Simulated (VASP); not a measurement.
Wanted: the native input for a VASP 6.6.1 run.

| Property | Result |
| --- | --- |
| Task | single point |
| Functional | PBE |
| Potentials or basis | VASP PAW PBE potentials, release 64 (Cm, As) |
| Cutoff | 520 eV |
| k mesh | 8 × 8 × 8 |
| Occupations | gaussian, width 0.05 eV |
| Spin | collinear spin |
| Starting moments | [7.69, 0.0] μB |
| Hubbard terms | Cm f U = 4.0 eV |
| Dipole correction | no |
| Further INCAR settings | ALGO = Normal; EDIFF = 1e-06; NBANDS = 22 |

The structure of CmAs lies in POSCAR:

```
CmAs
1.0
    3.6481182984      0.0000000000      0.0000000000
    0.0000000000      3.6481182984      0.0000000000
    0.0000000000      0.0000000000      3.6481182984
Cm As
1 1
Direct
    0.0000000000      0.0000000000      0.0000000000
    0.5000000000      0.5000000000      0.5000000000
```

The input as run:

INCAR

```
SYSTEM = CmAs
PREC     = Accurate       ! precision mode
ENCUT    = 520            ! plane-wave cutoff, eV
EDIFF    = 1E-6           ! SCF threshold, eV
ISMEAR   = 0              ! smearing method
SIGMA    = 0.05           ! smearing width, eV
LREAL    = .False.        ! projectors in reciprocal space
LASPH    = .True.         ! aspherical terms in the spheres
NELM     = 150            ! most SCF steps
ALGO     = Normal         ! electronic algorithm
ISIF     = 2              ! what is computed and relaxed
LWAVE    = .False.        ! write WAVECAR
LCHARG   = .False.        ! write CHGCAR
ISPIN    = 2              ! spin polarisation
MAGMOM   = 7.69 0         ! initial moments
LORBIT   = 11             ! projections on sites
LMAXMIX  = 6              ! l up to which the mixer works
LDAU     = .True.         ! DFT+U
LDAUTYPE = 2            
LDAUL    = 3 -1           ! shell
LDAUU    = 4 0            ! U, eV
LDAUJ    = 0 0          
LDAUPRINT= 1            
GGA      = PE             ! functional
NBANDS   = 22             ! bands
```

KPOINTS

```
Automatic mesh
0
Gamma
  8 8 8
  0 0 0
```

Potentials or basis: VASP PAW PBE potentials, release 64 (Cm, As).

Run with:

```console
$ cat potpaw_PBE.64/Cm/POTCAR potpaw_PBE.64/As/POTCAR > POTCAR
$ mpirun -np 1 vasp_std > vasp.out
```

It gave:

| Quantity | Value |
| --- | --- |
| Pressure | -0.1 GPa |
| Net moment | 7.18 μB per cell |
| Site moments | Cm +7.00; As -0.11 μB |
| Valence electrons inside the program's atomic spheres | Cm 16.12; As 2.79 |

Caveat: the magnetic or orbital state may not be the lowest; the U is typed as a test and isn't derived for this compound.

It took 2.3 min on 1 thread of AMD EPYC 7R43 64-Core Processor (Zen 3) (shared host), peak memory 0.19 GiB.
